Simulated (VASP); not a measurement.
# Ga2Ge2O3 (R-3m) in VASP: notebook, part 2 of 2

VASP 6.6.1. Earlier steps stand in the parts before.

**3. Single point, PBE**

This run uses another cell than the first one, of 17.77 Å³/atom.

The input, INCAR:

```
SYSTEM = Ga2Ge2O3
  PREC = Accurate
  ENCUT = 600
  EDIFF = 1E-6
  ISMEAR = 0
  SIGMA = 0.15
  LREAL = .FALSE.
  LASPH = .TRUE.
  NELM = 120
  ALGO = Normal
  ISIF = 2
  LWAVE = .FALSE.
  LCHARG = .FALSE.
  GGA = PE
  NBANDS = 45
  GGA_COMPAT = .FALSE.
```

The input, KPOINTS:

```
Automatic mesh
0
G
  3 3 3
  0 0 0
```

The input, POSCAR:

```
Ga2Ge2O3
1.0
    2.8500582866      1.6454819190      4.4204600645
   -2.8500582866      1.6454819190      4.4204600645
    0.0000000000     -3.2909638380      4.4204600645
Ga Ge O
2 2 3
Direct
    0.5000000000      0.5000000000      0.5000000000
    0.0000000000      0.0000000000      0.0000000000
    0.7602245045      0.7602245045      0.7602245045
    0.2397754955      0.2397754955      0.2397754955
    0.5000000000      0.0000000000      0.0000000000
    0.0000000000      0.0000000000      0.5000000000
    0.0000000000      0.5000000000      0.0000000000
```

Potentials or basis: VASP PAW PBE potentials, release 64 (Ga_d, Ge_d, O).

On the command line:

```
$ cat potpaw_PBE.64/Ga_d/POTCAR potpaw_PBE.64/Ge_d/POTCAR potpaw_PBE.64/O/POTCAR > POTCAR
$ mpirun -np 1 vasp_std > vasp.out
```

OUTCAR:

```text
SYSTEM = Ga2Ge2O3
   PREC = Accurate
   ENCUT = 600
   EDIFF = 1E-6
   ISMEAR = 0
   LREAL = .FALSE.
   LASPH = .TRUE.
   NELM = 120
   ISIF = 2
   GGA = PE

 ion  position               nearest neighbor table
   1  0.500  0.500  0.500-
   2  0.000  0.000  0.000-
   3  0.760  0.760  0.760-   5 1.91   7 1.91   6 1.91
   4  0.240  0.240  0.240-   5 1.91   7 1.91   6 1.91
   5  0.500  0.000  0.000-   3 1.91   4 1.91
   6  0.000  0.000  0.500-   3 1.91   4 1.91
   7  0.000  0.500  0.000-   3 1.91   4 1.91

  LATTYP: Found a trigonal (rhomboedric) cell.
 ALAT       =     5.5109808714
 COS(alpha) =     0.4650912868

  Lattice vectors:

 A1 = (   2.8500582866,   1.6454819190,   4.4204600645)
 A2 = (  -2.8500582866,   1.6454819190,   4.4204600645)
 A3 = (   0.0000000000,  -3.2909638380,   4.4204600645)

Analysis of symmetry for initial positions (statically):
=====================================================================
 Subroutine PRICEL returns:
 Original cell was already a primitive cell.

 Routine SETGRP: Setting up the symmetry group for a
 trigonal (rhombohedral) supercell.

 Subroutine GETGRP returns: Found 12 space group operations
 (whereof 12 operations were pure point group operations)
 out of a pool of 12 trial point group operations.

The static configuration has the point symmetry D_3d.

Analysis of symmetry for dynamics (positions and initial velocities):
=====================================================================
 Subroutine PRICEL returns:
 Original cell was already a primitive cell.

 Routine SETGRP: Setting up the symmetry group for a
 trigonal (rhombohedral) supercell.

 Subroutine GETGRP returns: Found 12 space group operations
 (whereof 12 operations were pure point group operations)
 out of a pool of 12 trial point group operations.

[... 111 lines left out ...]
     AMIX_MAG =   1.60;   BMIX_MAG =  1.00
  volume/ion in A,a.u.               =      17.77       119.91
  Fermi-wavevector in a.u.,A,eV,Ry     =   1.364365  2.578275 25.327123  1.861491
  Thomas-Fermi vector in A             =   2.490687
   LORBIT       =      0    0 simple, 1 ext, 2 COOP (PROOUT), +10 PAW based schemes
   GGA     = PE    functional components
   LHFCALC =     F    Hartree Fock is set to
   AEXX    =    0.0000 exact exchange contribution
   IVDW    =     0    specifies the selected vdW correction
   LEPSILON=     F    determine dielectric tensor
   LRPA    =     F    only Hartree local field effects (RPA)
 non-spin polarized calculation
 Gauss-broadening in eV      SIGMA  =   0.15
  energy-cutoff  :      600.00
  volume of cell :      124.38
 maximum number of plane-waves:      4164
 NGX is ok and might be reduce to    48

 number of electron      72.0000001 magnetization

 Free energy of the ion-electron system (eV)
  ---------------------------------------------------
  ext. energy  EPLUGINS =         0.00000000
  ---------------------------------------------------
  free energy    TOTEN  =       -35.31984295 eV

  energy without entropy =      -35.31984295  energy(sigma->0) =      -35.31984295

 E-fermi :   3.5842     XC(G=0):  -9.7569

 val. band max:        2.9197447019   @ k =   0.3333   0.3333  -0.0000
 cond. band min:       4.6707978733   @ k =   0.3333   0.3333  -0.0000
 fundamental gap:      1.7510531714
 Fermi energy:         3.5841847858

 k-point     1 :       0.0000    0.0000    0.0000
  band No.  band energies     occupation
      1     -21.2601      2.00000
      2     -21.2601      2.00000
      3     -21.1670      2.00000
      4     -21.1670      2.00000
      5     -21.0834      2.00000
      6     -21.0834      2.00000
[... 277 lines left out ...]
     44       8.6732      0.00000
     45       9.3806      0.00000

------------------------ aborting loop because EDIFF is reached ----------------------------------------

  FORCE on cell =-STRESS in cart. coord.  units (eV):
  Direction    XX          YY          ZZ          XY          YZ          ZX
  --------------------------------------------------------------------------------------
  -------------------------------------------------------------------------------------
  Total       -0.3500787     -0.3500787     -0.0439471      0.0000000      0.0000000     -0.0000000
  in kB       -4.5093160     -4.5093160     -0.5660762      0.0000000      0.0000000     -0.0000000
  external PRESSURE =      -3.1949027 kB  Pullay stress =       0.0000000 kB

 VOLUME and BASIS-vectors are now :
 -----------------------------------------------------------------------------
  energy-cutoff  :      600.00
  volume of cell :      124.38
      direct lattice vectors                 reciprocal lattice vectors
     2.850058287  1.645481919  4.420460065     0.175435009  0.101287449  0.075406932
    -2.850058287  1.645481919  4.420460065    -0.175435009  0.101287449  0.075406932
     0.000000000 -3.290963838  4.420460065     0.000000000 -0.202574899  0.075406932

 POSITION                                       TOTAL-FORCE (eV/Angst)
 -----------------------------------------------------------------------------------
      0.00000      0.00000      6.63069         0.000000     -0.000000     -0.000000
      0.00000      0.00000      0.00000        -0.000000      0.000000     -0.000000
      0.00000      0.00000     10.08163         0.000000     -0.000000     -0.024571
      0.00000      0.00000      3.17975         0.000000      0.000000      0.024571
      1.42503      0.82274      2.21023        -0.000000      0.000000     -0.000000
      0.00000     -1.64548      2.21023        -0.000000      0.000000     -0.000000
     -1.42503      0.82274      2.21023        -0.000000      0.000000     -0.000000
 -----------------------------------------------------------------------------------
    total drift:                                0.000000     -0.000000      0.000000

  FREE ENERGIE OF THE ION-ELECTRON SYSTEM (eV)
  ---------------------------------------------------
  free  energy   TOTEN  =       -35.3198429548 eV

  energy  without entropy=      -35.3198429547  energy(sigma->0) =      -35.31984295
```

Wall time 65 s (1 thread of Intel Xeon 8481C, shared host); peak memory 0.33 GiB.

What came out:

```
Free energy            : -35.3198 eV
Pressure               : -0.3 GPa
Largest force          : 0.025 eV/Å
Band gap on the k mesh : 1.75 eV
```

Forces on the atoms (eV/Å):
```
Ga   0.000  0.000  0.000
Ga   0.000  0.000  0.000
Ge   0.000  0.000 -0.025
Ge   0.000  0.000  0.025
O    0.000  0.000  0.000
O    0.000  0.000  0.000
O    0.000  0.000  0.000
```

Stress tensor (GPa, compression positive):
```
-0.45  0.00  0.00
 0.00 -0.45  0.00
 0.00  0.00 -0.06
```

Caveat: the k points lie up to 0.45 Å⁻¹ apart. A k mesh can miss the band edges.

The gap in the log of VASP goes by the Fermi energy; the results here count the filled bands.